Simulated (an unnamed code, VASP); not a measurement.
# Two plane-wave programs on Pd

Contents of POSCAR:

```
Pd
1.0
    0.0000000000      2.7887690705      2.7887690705
    2.7887690705      0.0000000000      2.7887690705
    2.7887690705      2.7887690705      0.0000000000
Pd
2
Direct
    0.1250000000      0.1250000000      0.1250000000
    0.8750000000      0.8750000000      0.8750000000
```

INCAR.step1

```
ALGO     = Normal         # electronic algorithm
EDIFF    = 1E-4           # SCF threshold, eV
ENCUT    = 520            # plane-wave cutoff, eV
GGA      = PE             # functional
ISMEAR   = -1             # smearing method
ISPIN    = 2              # spin polarisation
LASPH    = T              # aspherical terms in the spheres
LCHARG   = F              # write CHGCAR
LMAXMIX  = 4              # l up to which the mixer works
LREAL    = F              # projectors in reciprocal space
LWAVE    = T              # write WAVECAR
MAGMOM   = -0.52 -0.52    # initial moments
NBANDS   = 21             # bands
NELM     = 150            # most SCF steps
PREC     = Accurate       # precision mode
SIGMA    = 0.05           # smearing width, eV
```

Contents of INCAR.step2:

```
ALGO     = Normal         # electronic algorithm
EDIFF    = 1E-6           # SCF threshold, eV
ENCUT    = 520            # plane-wave cutoff, eV
ISIF     = 2              # what is computed and relaxed
ISMEAR   = -1             # smearing method
ISPIN    = 2              # spin polarisation
ISTART   = 1            
LASPH    = T              # aspherical terms in the spheres
LCHARG   = F              # write CHGCAR
LMAXMIX  = 4              # l up to which the mixer works
LMIXTAU  = T            
LORBIT   = 11             # projections on sites
LREAL    = F              # projectors in reciprocal space
LWAVE    = F              # write WAVECAR
MAGMOM   = -0.52 -0.52    # initial moments
METAGGA  = R2SCAN         # meta-GGA
NBANDS   = 21             # bands
NELM     = 150            # most SCF steps
PREC     = Accurate       # precision mode
SIGMA    = 0.05           # smearing width, eV
```

File KPOINTS:

```
k-points
0
Gamma
  11 11 11
```

Input for the unnamed code:

```yaml
crystal:
  lattice:
    - [0.0, 2.7887690705, 2.7887690705]
    - [2.7887690705, 0.0, 2.7887690705]
    - [2.7887690705, 2.7887690705, 0.0]
  atoms:
    - { symbol: Pd, position: [0.125, 0.125, 0.125], spin: -0.52 }
    - { symbol: Pd, position: [0.875, 0.875, 0.875], spin: -0.52 }
hamiltonian:
  xc: r2scan
  pseudopotentials:
    kind: paw
    paw:
      Pd: "pseudopotentials/Pd.paw"
basis:
  ecutwfc: 500
  fft_grid_basis: typed
kpoints:
  mp_grid: { grid: [11, 11, 11], shift: [0, 0, 0] }
magnetization:
  spin_polarized: true
scf:
  occupations: { method: fermi_dirac, width: 0.05 }
  lower_state_search: "off"
output:
  stress: true
  write_density: true
  write_potential: true
  elf: true
  volumetric_format: npy
```

Alike in both runs: task single point; functional r2SCAN; k mesh 11 × 11 × 11; occupations fermi-dirac, width 0.05 eV; collinear spin.

|  | VASP | unnamed code |
| --- | --- | --- |
| version | VASP 6.6.1 | unnamed code |
| potentials or method | VASP PAW PBE potentials, release 64 (Pd) | plane waves (500 eV) with PAW, scalar-relativistic |
| plane-wave cutoff (eV) | 520 | 500 |
| valence electrons in the cell | 20 | 36 |

The unnamed code gave:

```
pressure (GPa)                                                : 8.1
net moment per atom (μB)                                      : 0.54
size of the moment on the site where the two differ most (μB) : 0.53
```

Estimate VASP's values.

pressure (GPa): 7.9; net moment per atom (μB): 0.55; size of the moment on the site where the two differ most (μB): 0.54.

VASP's potentials were made for PBE, not for r2SCAN. Site moments also hang on the region over which each program counts them. VASP's potentials hold 20 valence electrons a cell and the unnamed code's 36, so a difference there can come from the potentials and not from the codes. The unnamed code's warnings: stability check not made.

Run times:

|  | unnamed code | VASP |
| --- | --- | --- |
| wall time | 32 s | not given |
| run on | 1 thread | 1 core |
| processor | Intel Xeon Platinum 8259CL (Skylake/Cascade Lake) | virtual AMD Turin |
| launch command | `dft run input.yaml --threads 1 --pin off --max-ram 3584MiB --backend cpu --events-out ev --progress --plain --runs-dir out` | `mpirun -np 1 vasp_std > vasp.out` |

Each time is that of a single run on a host shared with other jobs, which can slow it. A run may also have computed things that aren't shown. The unnamed code was a development build. These times show the scale of the cost.
